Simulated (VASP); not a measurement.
Crystal: C.

```
CELL_PARAMETERS angstrom
4.09509 0.00000 0.00000
-2.04755 3.54646 0.00000
0.00000 0.00000 1.28147
ATOMIC_POSITIONS crystal
C 0.00000 0.00000 0.00000
```

The cell was generated, and may not be a known phase.

- Program: VASP 6.6.1
- Task: relaxation of cell and atoms
- Functional: PBE
- Potentials or basis: VASP PAW PBE potentials, release 64 (C)
- Cutoff: 600 eV
- k mesh: 9 × 9 × 20
- Occupations: gaussian, width 0.02 eV
- Spin: no spin polarisation

At the start: pressure 0.1 GPa; volume 18.61 Å³/atom.

Task: How do energy, volume and symmetry change on relaxing?

Result: Over 17 steps the energy falls by 19.3 meV/atom and the volume is 14.21 Å³/atom (-23.6 %); space group P6/mmm (No. 191, to 0.1 Å) before and after.

Step by step:
```
step  energy change (eV)  largest force (eV/Å)  pressure (GPa)  volume (Å³)
   1              0.0000                0.0000            0.11        18.61
   2              0.0040                0.0000           -3.73        18.64
   3             -0.0004                0.0000           -0.79        18.62
   4             -0.0014                0.0000           -0.81        18.42
   5             -0.0045                0.0000           -0.88        17.84
   6             -0.0106                0.0000           -0.99        16.69
   7             -0.0188                0.0000           -0.95        14.52
   8             -0.0086                0.0000            6.30        13.99
   9             -0.0191                0.0000           -0.05        14.45
  10             -0.0191                0.0000           -0.04        14.45
  11             -0.0191                0.0000           -0.02        14.45
  12             -0.0192                0.0000            0.10        14.38
  13             -0.0192                0.0000            0.31        14.25
  14             -0.0192                0.0000            0.19        14.23
  15             -0.0193                0.0000            0.11        14.22
  16             -0.0193                0.0000           -0.02        14.21
  17             -0.0193                0.0000            0.01        14.21
```

Final structure:
```xyz
1
Lattice="3.5765 0.0000 0.0000 -1.7883 3.0974 0.0000 0.0000 0.0000 1.2830" Properties=species:S:1:pos:R:3 pbc="T T T"
C     0.0000    0.0000    0.0000
```

Caveat: the volume moved by over 15 % at a fixed basis, so the end points are rough.

Run time: the PBE cell relaxation behind this needed 77 s of wall time on one MPI rank of AMD EPYC 9R45 (Zen 5). Launch command: `mpirun -np 1 vasp_std > vasp.out`. The host was shared with other jobs.
